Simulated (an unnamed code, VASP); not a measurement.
WS2: VASP beside the unnamed code

INCAR

```
PREC = Accurate ; ENCUT = 520
EDIFF = 1E-6 ; ISMEAR = 0
SIGMA = 0.05 ; LREAL = False
LASPH = True ; NELM = 80
ALGO = Normal ; ISIF = 2
LWAVE = False ; LCHARG = True
GGA = PE ; IVDW = 12
LELF = True ; LVHAR = True
NBANDS = 20
```

KPOINTS

```
Automatic mesh
0
Gamma
  12 12 12
```

File POSCAR:

```
WS2
1.0
    1.5531357985      0.8967033713      6.2389748710
   -1.5531357985      0.8967033713      6.2389748710
    0.0000000000     -1.7934067426      6.2389748711
W S
1 2
Direct
    0.9993445368      0.9993445368      0.9993445368
    0.7527776226      0.7527776226      0.7527776226
    0.5791778407      0.5791778407      0.5791778407
```

Input for the unnamed code:

```yaml
crystal:
  lattice:
    - [1.5531357985, 0.8967033713, 6.238974871]
    - [-1.5531357985, 0.8967033713, 6.238974871]
    - [0.0, -1.7934067426, 6.2389748711]
  atoms:
    - { symbol: W, position: [0.9993445368, 0.9993445368, 0.9993445368] }
    - { symbol: S, position: [0.7527776226, 0.7527776226, 0.7527776226] }
    - { symbol: S, position: [0.5791778407, 0.5791778407, 0.5791778407] }
basis:
  ecutwfc: 420
kpoints:
  mp_grid: { grid: [12, 12, 12] }
hamiltonian:
  xc: pbe
  dispersion: d3bj
scf:
  occupations: { method: gaussian, width: 0.05 }
output:
  forces: true
  stress: true
  eigenvalues: true
```

Alike in both runs: task single point; functional PBE; dispersion D3(BJ); k mesh 12 × 12 × 12; occupations gaussian, width 0.05 eV; no spin polarisation.

```csv
,VASP,unnamed code
version,VASP 6.6.1,unnamed code
potentials or method,"VASP PAW PBE potentials, release 64 (W_sv, S)","scalar-relativistic, plane waves, PAW"
plane-wave cutoff (eV),520,420
valence electrons in the cell,26,26
```

|  | VASP | unnamed code | unnamed code less VASP |
| --- | --- | --- | --- |
| gap on the k mesh at the Fermi level (eV) | 1.07 | 1.06 | -0.015 |
| least direct gap on the mesh (eV) | 2.25 | 2.25 | -0.003 |
| pressure (GPa) | -0.5 | -0.4 | +0.04 |
| traceless stress, the component that is largest in VASP (GPa) | -6.36 | -6.35 | +0.008 |
| rms of the force components (eV/Å) | 0.282 | 0.284 | +0.0018 |

Atom by atom the forces differ by 0.002 eV/Å (rms over components).

Spin-orbit coupling is off throughout.

How long it took:

- unnamed code: 14 s of wall time on 1 thread of an Arm Neoverse V2, started by `dft run input.yaml --threads 1 --pin off --max-ram 2560MiB --backend cpu --events-out ev --progress --plain --runs-dir out`.

Each run was timed once on a shared host, so it is rough. A time includes anything else that the run computed. The unnamed code was a development build.
